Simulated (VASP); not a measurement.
# W (Im-3m) in VASP: notebook

The runs below take W through relaxation of cell and atoms, single point, with PBEsol, LDA.

All numbers are computed with VASP 6.6.1; they aren't measurements. Logs are shortened: lines on timing, memory, paths and dates and some standing lists are left out, and cuts for length are marked.

**1. The cell of the first run**

It takes space group Im-3m (No. 229, cubic). Conventional cell: a = 3.165 Å, b = 3.165 Å, c = 3.165 Å, α = 90.00°, β = 90.00°, γ = 90.00°. W (site symmetry m-3m) has 14 W at 2.74 to 3.16 Å within 3.6 Å.

**2. Relaxation of cell and atoms, PBEsol**

File INCAR:

```
ALGO     = Normal         # electronic algorithm
EDIFF    = 1E-7           # SCF threshold, eV
EDIFFG   = -0.01          # ionic threshold
ENCUT    = 500            # plane-wave cutoff, eV
GGA      = PS             # functional
GGA_COMPAT= False        
IBRION   = 2              # ionic algorithm
ISIF     = 3              # what is computed and relaxed
ISMEAR   = -1             # smearing method
LASPH    = True           # aspherical terms in the spheres
LCHARG   = False          # write CHGCAR
LREAL    = False          # projectors in reciprocal space
LWAVE    = False          # write WAVECAR
NELM     = 120            # most SCF steps
NELMIN   = 4            
NSW      = 80             # ionic steps
PREC     = Accurate       # precision mode
SIGMA    = 0.05           # smearing width, eV
```

File KPOINTS:

```
k-points
0
Gamma
  17 17 17
```

File POSCAR:

```
W
1.0
   -1.5823450000      1.5823450000      1.5823450000
    1.5823450000     -1.5823450000      1.5823450000
    1.5823450000      1.5823450000     -1.5823450000
W
1
Direct
    0.0000000000      0.0000000000      0.0000000000
```

Potentials or basis: VASP PAW PBE potentials, release 64 (W_sv).

Launch:

```console
$ cat potpaw_PBE.64/W_sv/POTCAR > POTCAR
$ mpirun -np 1 vasp_std > vasp.out
```

OUTCAR:

```text
EDIFF = 1E-7
   EDIFFG = -0.01
   ENCUT = 500
   GGA = PS
   IBRION = 2
   ISIF = 3
   ISMEAR = -1
   LASPH = True
   LREAL = False
   NELM = 120
   NELMIN = 4
   NSW = 80
   PREC = Accurate

 ion  position               nearest neighbor table
   1  0.000  0.000  0.000-

  LATTYP: Found a body centered cubic cell.
 ALAT       =     3.1646900000

  Lattice vectors:

 A1 = (  -1.5823450000,   1.5823450000,   1.5823450000)
 A2 = (   1.5823450000,  -1.5823450000,   1.5823450000)
 A3 = (   1.5823450000,   1.5823450000,  -1.5823450000)

Analysis of symmetry for initial positions (statically):
=====================================================================
 Subroutine PRICEL returns:
 Original cell was already a primitive cell.

 Routine SETGRP: Setting up the symmetry group for a
 body centered cubic supercell.

 Subroutine GETGRP returns: Found 48 space group operations
 (whereof 48 operations were pure point group operations)
 out of a pool of 48 trial point group operations.

The static configuration has the point symmetry O_h .

Analysis of symmetry for dynamics (positions and initial velocities):
=====================================================================
 Subroutine PRICEL returns:
 Original cell was already a primitive cell.

 Routine SETGRP: Setting up the symmetry group for a
 body centered cubic supercell.

 Subroutine GETGRP returns: Found 48 space group operations
 (whereof 48 operations were pure point group operations)
 out of a pool of 48 trial point group operations.

The dynamic configuration has the point symmetry O_h .

 Subroutine INISYM returns: Found 48 space group operations
 (whereof 48 operations are pure point group operations),
 and found     1 'primitive' translations

----------------------------------------------------------------------------------------

                                     Primitive cell

  volume of cell :      15.8476

  direct lattice vectors                    reciprocal lattice vectors
    -1.582345000  1.582345000  1.582345000     0.000000000  0.315986716  0.315986716
     1.582345000 -1.582345000  1.582345000     0.315986716  0.000000000  0.315986716
     1.582345000  1.582345000 -1.582345000     0.315986716  0.315986716  0.000000000

  length of vectors
     2.740701935  2.740701935  2.740701935     0.446872699  0.446872699  0.446872699
[... 89 lines left out ...]
   PSTRESS=    0.0 pullay stress
   NELECT =      14.0000    total number of electrons
   NUPDOWN=      -1.0000    fix difference up-down
   EMIN   =  10.00;   EMAX   =-10.00  energy-range for DOS
   EFERMI =   0.00;   METHOD = LEGACY
   ISMEAR =    -1;   SIGMA  =   0.05  broadening in eV -4-tet -1-fermi 0-gaus
   EFERMI_NEDOS =   21; number of points for ismear=-14 and -15
   IALGO  =     38    algorithm
   IMIX   =      4    mixing-type and parameters
     AMIX     =   0.40;   BMIX     =  1.00
     AMIX_MAG =   1.60;   BMIX_MAG =  1.00
  volume/ion in A,a.u.               =      15.85       106.94
  Fermi-wavevector in a.u.,A,eV,Ry     =   1.570832  2.968442 33.572544  2.467512
  Thomas-Fermi vector in A             =   2.672506
   LORBIT       =      0    0 simple, 1 ext, 2 COOP (PROOUT), +10 PAW based schemes
   GGA     = PS    functional components
   LHFCALC =     F    Hartree Fock is set to
   AEXX    =    0.0000 exact exchange contribution
   IVDW    =     0    specifies the selected vdW correction
   LEPSILON=     F    determine dielectric tensor
   LRPA    =     F    only Hartree local field effects (RPA)
 conjugate gradient relaxation of ions
 non-spin polarized calculation
  energy-cutoff  :      500.00
  volume of cell :       15.85
 maximum number of plane-waves:       420
   NGX =  9   NGY =  9   NGZ =  9

--------------------------------------- Ionic step        1  -------------------------------------------

 number of electron      14.0000004 magnetization

 Free energy of the ion-electron system (eV)
  ---------------------------------------------------
  ext. energy  EPLUGINS =         0.00000000
  ---------------------------------------------------
  free energy    TOTEN  =       -13.80543470 eV

  energy without entropy =      -13.80099461  energy(sigma->0) =      -13.80321465

------------------------ aborting loop because EDIFF is reached ----------------------------------------

  FORCE on cell =-STRESS in cart. coord.  units (eV):
  Direction    XX          YY          ZZ          XY          YZ          ZX
  --------------------------------------------------------------------------------------
  -------------------------------------------------------------------------------------
  Total       -0.2491582     -0.2491582     -0.2491582     -0.0000000     -0.0000000     -0.0000000
  in kB      -25.1896539    -25.1896539    -25.1896539     -0.0000000     -0.0000000     -0.0000000
  external PRESSURE =     -25.1896539 kB  Pullay stress =       0.0000000 kB
[... 57 lines left out ...]
--------------------------------------- Ionic step        3  -------------------------------------------

 number of electron      14.0000004 magnetization

 Free energy of the ion-electron system (eV)
  ---------------------------------------------------
  ext. energy  EPLUGINS =         0.00000000
  ---------------------------------------------------
  free energy    TOTEN  =       -13.80642631 eV

  energy without entropy =      -13.80196586  energy(sigma->0) =      -13.80419608

 E-fermi :  11.4226     XC(G=0): -13.8074

 val. band max:       11.3883647131   @ k =  -0.1765   0.1765   0.1176
 cond. band min:      11.4382642373   @ k =  -0.4706   0.4706   0.2353
 fundamental gap:      0.0498995242
 Fermi energy:        11.4226204032

 k-point     1 :       0.0000    0.0000    0.0000
  band No.  band energies     occupation
      1     -62.7458      2.00000
      2     -26.2913      2.00000
      3     -26.2913      2.00000
      4     -26.2913      2.00000
      5       1.6941      2.00000
      6      10.1418      2.00000
      7      10.1418      2.00000
      8      10.1418      2.00000
      9      13.6465      0.00000
     10      13.6465      0.00000
     11      25.9526      0.00000
[... 309 lines left out ...]
 k-point    24 :       0.1765    0.1765    0.0000
  band No.  band energies     occupation
      1     -62.6514      2.00000
      2     -27.1494      2.00000
      3     -26.5778      2.00000
      4     -26.3803      2.00000
      5       5.1479      2.00000
      6       8.6142      2.00000
      7       8.8814      2.00000
      8      12.6345      0.00000
      9      14.3474      0.00000
     10      14.6419      0.00000
     11      25.8844      0.00000

 [... further k-points ...]
[... 5 lines left out ...]
  --------------------------------------------------------------------------------------
  -------------------------------------------------------------------------------------
  Total       -0.0000984     -0.0000984     -0.0000984      0.0000000     -0.0000000      0.0000000
  in kB       -0.0100236     -0.0100236     -0.0100236      0.0000000     -0.0000000      0.0000000
  external PRESSURE =      -0.0100236 kB  Pullay stress =       0.0000000 kB
[... 16 lines left out ...]
  FREE ENERGIE OF THE ION-ELECTRON SYSTEM (eV)
  ---------------------------------------------------
  free  energy   TOTEN  =       -13.8064263067 eV

  energy  without entropy=      -13.8019658616  energy(sigma->0) =      -13.80419608

 reached required accuracy - stopping structural energy minimisation
```

CONTCAR:

```text
W
   1.00000000000000
    -1.5782160197768196    1.5782160197768196    1.5782160197768196
     1.5782160197768196   -1.5782160197768196    1.5782160197768196
     1.5782160197768196    1.5782160197768196   -1.5782160197768196
  W
     1
Direct
     0.0000000000000000    0.0000000000000000    0.0000000000000000

  0.00000000E+00  0.00000000E+00  0.00000000E+00
```

Run time: 42 s. Hardware: 1 thread of Intel Xeon 8481C, shared host; peak memory 0.15 GiB.

What came out:

```yaml
Free_energy: -13.8064 eV
Relaxed_volume: 15.72 Å³/atom
Relaxed_cell: a = 2.734 Å, b = 2.734 Å, c = 2.734 Å, α = 109.47°, β = 109.47°, γ = 109.47°
Space_group_after_relaxing_to_0.1_Å: Im-3m (No. 229)
Energy_gained_by_relaxing: 1.0 meV/atom
Ionic_steps: 3
Pressure_after_relaxing: 0.0 GPa
Band_gap_on_the_k_mesh: zero (bands 7 and 8 overlap by 6.06 eV)
```

Step by step:
```
step  energy change (eV)  largest force (eV/Å)  pressure (GPa)  volume (Å³)
   1              0.0000                0.0000           -2.52        15.85
   2              0.0120                0.0000            9.71        15.28
   3             -0.0010                0.0000            0.00        15.72
```

Final structure:
```cif
data_structure
_symmetry_space_group_name_H-M 'P 1'
_symmetry_Int_Tables_number 1
_cell_length_a 2.7336
_cell_length_b 2.7336
_cell_length_c 2.7336
_cell_angle_alpha 109.471
_cell_angle_beta 109.471
_cell_angle_gamma 109.471
_cell_volume 15.72
loop_
_atom_site_label
_atom_site_type_symbol
_atom_site_fract_x
_atom_site_fract_y
_atom_site_fract_z
_atom_site_occupancy
W1 W 0.00000 0.00000 0.00000 1
```

Levels at points of the mesh, in eV from the Fermi level:
| k point | band 3 | band 4 | band 5 | band 6 | band 7 | band 8 | band 9 | band 10 | band 11 |
| --- | --- | --- | --- | --- | --- | --- | --- | --- | --- |
| (0.00, 0.00, 0.00) | -37.71 | -37.71 | -9.73 | -1.28 | -1.28 | -1.28 | 2.22 | 2.22 | 14.53 |

Caveat: the PAW data sets were made with another functional, which shifts forces and pressure a little; spin-orbit coupling is left out, which moves the levels of the heavy elements.

**3. Single point, LDA**

This run uses another cell than the first one, of 15.41 Å³/atom.

File INCAR:

```
SYSTEM = W
  ALGO = Normal
  EDIFF = 1E-6
  ENCUT = 500
  GGA_COMPAT = .False.
  ISIF = 2
  ISMEAR = -1
  LASPH = .True.
  LCHARG = .True.
  LELF = .True.
  LREAL = .False.
  LVHAR = .True.
  LWAVE = .False.
  NBANDS = 13
  NELM = 120
  PREC = Accurate
  SIGMA = 0.05
```

File KPOINTS:

```
k-points
0
Gamma
  17 17 17
  0 0 0
```

File POSCAR:

```
W
1.0
   -1.5675081171      1.5675081171      1.5675081171
    1.5675081171     -1.5675081171      1.5675081171
    1.5675081171      1.5675081171     -1.5675081171
W
1
Direct
    0.0000000000      0.0000000000      0.0000000000
```

Potentials or basis: VASP PAW LDA potentials, release 64 (W_sv).

Launch:

```console
$ cat potpaw_LDA.64/W_sv/POTCAR > POTCAR
$ mpirun -np 1 vasp_std > vasp.out
```

Run time: 25 s. Hardware: 1 thread of Intel Xeon (Emerald Rapids), shared host; peak memory 0.14 GiB.

The run converged. Its results:

```
Free energy            : -14.1062 eV
Pressure               : 1.8 GPa
Band gap on the k mesh : zero (bands 7 and 8 overlap by 6.24 eV)
```

Levels at points of the mesh, in eV from the Fermi level:
```
           k point  band 4  band 5  band 6  band 7  band 8  band 9  band 10  band 11
(0.00, 0.00, 0.00)  -37.53   -9.76   -1.37   -1.37   -1.37    2.20     2.20    14.58
```

Caveat: spin-orbit coupling is left out, which moves the levels of the heavy elements.

The gap in the log of VASP goes by the Fermi energy; the results here count the filled bands.